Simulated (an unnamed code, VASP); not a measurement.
**One calculation of Te2Mo, two programs**

```
Te Mo
1.0
     3.46914    0.00000    0.00000
     0.00000    6.33064    0.00000
     0.00000    0.00000   34.21845
Te Mo
4 2
Direct
  0.25000 0.50348 0.43996
  0.75000 0.99313 0.45844
  0.25000 0.85316 0.54156
  0.75000 0.34282 0.56004
  0.75000 0.60432 0.49750
  0.25000 0.24198 0.50250
```

Alike in both runs: task single point; functional PBE; dispersion D3(BJ); k mesh 6 × 4 × 1; occupations gaussian, width 0.1 eV; no spin polarisation.

|  | VASP | unnamed code |
| --- | --- | --- |
| version | VASP 6.6.1 | unnamed code |
| potentials or method | VASP PAW PBE potentials, release 64 (Te, Mo_sv) | scalar-relativistic, plane waves, PAW |
| plane-wave cutoff (eV) | 520 | 420 |
| valence electrons in the cell | 52 | 92 |

The unnamed code gave:

| Item | Value |
| --- | --- |
| gap on the k mesh at the Fermi level (eV) | none |
| rms of the force components (eV/Å) | 0.185 |

**Question.** Which values does VASP return?

**Answer.** gap on the k mesh at the Fermi level (eV): none; rms of the force components (eV/Å): 0.189.

A gap of «none» marks a metal or a gap that the smearing closes. VASP's potentials hold 52 valence electrons a cell and the unnamed code's 92, so a difference there can come from the potentials and not from the codes.

Spin-orbit coupling is off throughout.

Cost of the runs:

|  | VASP | unnamed code |
| --- | --- | --- |
| wall time | not given | 8.8 s |
| run on | 1 core | 4 threads |
| processor | AMD EPYC 7R13 | Arm Neoverse V1 |
| launch command | `mpirun -np 1 vasp_std > vasp.out` | `dft run input.yaml --threads 4 --pin off --max-ram 10240MiB --backend cpu --events-out ev --progress --plain --runs-dir out` |

Each time is that of a single run on a host shared with other jobs, which can slow it. A time includes anything else that the run computed. The unnamed code was a development build.
